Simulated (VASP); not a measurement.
Wanted: the native input for a VASP 6.6.1 run.

```yaml
Task: relaxation of the atoms
Functional: PBE
Potentials_or_basis: VASP PAW PBE potentials, release 64 (Ga_d, As)
Cutoff: 520 eV
k_mesh: 7 × 5 × 1
Occupations: gaussian, width 0.05 eV
Spin: no spin polarisation
Dipole_correction: yes
Atoms_held_fixed_from_0: "[0, 3]"
Further_INCAR_settings: ALGO = Normal; EDIFF = 1e-06; IBRION = 2; EDIFFG = -0.03; NSW = 70
```

The structure of GaAs lies in POSCAR:

```
GaAs
1.0
    4.0629609251      0.0000000000      0.0000000000
    0.0000000000      5.7458944437      0.0000000000
    0.0000000000      0.0000000000     18.0629609251
Ga As
3 3
Selective dynamics
Direct
    0.5000000000      0.5000000000      0.3875333634  F F F
    0.0000000000      0.0000000000      0.5000000000  T T T
    0.5000000000      0.5000000000      0.6124666366  T T T
    0.0000000000      0.2500000000      0.3875333634  F F F
    0.5000000000      0.7500000000      0.5000000000  T T T
    0.0000000000      0.2500000000      0.6124666366  T T T
```

These files were run (other wordings do the same):

INCAR

```
PREC     = Accurate       # precision mode
ENCUT    = 520            # plane-wave cutoff, eV
EDIFF    = 1E-6           # SCF threshold, eV
ISMEAR   = 0              # smearing method
SIGMA    = 0.05           # smearing width, eV
LREAL    = F              # projectors in reciprocal space
LASPH    = T              # aspherical terms in the spheres
NELM     = 100            # most SCF steps
ALGO     = Normal         # electronic algorithm
ISIF     = 2              # what is computed and relaxed
LWAVE    = F              # write WAVECAR
LCHARG   = F              # write CHGCAR
LDIPOL   = T            
IDIPOL   = 3            
DIPOL    = 0.5 0.5 0.500
GGA      = PE             # functional
IBRION   = 2              # ionic algorithm
NSW      = 70             # ionic steps
EDIFFG   = -0.03          # ionic threshold
KPAR     = 2
```

KPOINTS

```
Automatic mesh
0
Gamma
  7 5 1
```

Potentials or basis: VASP PAW PBE potentials, release 64 (Ga_d, As).

Run with:

```bash
$ cat potpaw_PBE.64/Ga_d/POTCAR potpaw_PBE.64/As/POTCAR > POTCAR
$ mpirun -np 2 vasp_std > vasp.out
```

It gave:

```yaml
Energy_gained_by_relaxing: 150.1 meV/atom
Ionic_steps: 27
Band_gap_on_the_k_mesh: 0.46 eV (least direct gap 0.72 eV)
```

Caveat: semilocal functionals underestimate gaps, and a narrow one can read as zero.

Run time: 34 min on 2 MPI ranks on Intel(R) Xeon(R) Platinum 8124M CPU @ 3.00GHz (Skylake/Cascade Lake), on a shared host, peak memory 0.58 GiB a rank.
